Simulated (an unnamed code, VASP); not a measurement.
# LiH: VASP beside the unnamed code

Contents of INCAR:

```
SYSTEM = LiH
ALGO = Normal
EDIFF = 1E-6
ENCUT = 750
GGA = PE
GGA_COMPAT = .FALSE.
ISIF = 2
ISMEAR = 0
LASPH = .TRUE.
LCHARG = .FALSE.
LREAL = .FALSE.
LWAVE = .FALSE.
NBANDS = 9
NELM = 120
PREC = Accurate
SIGMA = 0.1
```

KPOINTS

```
k-points
0
G
  8 8 8
  0 0 0
```

Contents of POSCAR:

```
LiH
1.0
    0.0000000000      2.2594073064      2.2594073064
    2.2594073064      0.0000000000      2.2594073064
    2.2594073064      2.2594073064      0.0000000000
Li H
1 1
Direct
    0.0000000000      0.0000000000      0.0000000000
    0.5000000000      0.5000000000      0.5000000000
```

Input for the unnamed code:

```yaml
crystal:
  lattice:
    - [0.0, 2.2594073064, 2.2594073064]
    - [2.2594073064, 0.0, 2.2594073064]
    - [2.2594073064, 2.2594073064, 0.0]
  atoms:
    - { symbol: Li, position: [0.0, 0.0, 0.0] }
    - { symbol: H, position: [0.5, 0.5, 0.5] }
basis:
  ecutwfc: 420
kpoints:
  mp_grid: { grid: [8, 8, 8] }
hamiltonian:
  xc: pbe
scf:
  occupations: { method: gaussian, width: 0.1 }
output:
  forces: true
  stress: true
  eigenvalues: true
```

Alike in both runs: task single point; functional PBE; k mesh 8 × 8 × 8; occupations gaussian, width 0.1 eV; no spin polarisation.

```csv
,VASP,unnamed code
version,VASP 6.6.1,unnamed code
potentials or method,"VASP PAW PBE potentials, release 64 (Li_sv, H)","scalar-relativistic, plane waves, PAW"
plane-wave cutoff (eV),750,420
valence electrons in the cell,4,4
```

VASP gave:

* gap on the k mesh at the Fermi level (eV): 3.14
* least direct gap on the mesh (eV): 3.14
* pressure (GPa): -7.3

Problem. What did the unnamed code give for the same quantities?

Solution. gap on the k mesh at the Fermi level (eV): 3.15; least direct gap on the mesh (eV): 3.15; pressure (GPa): -7.2.
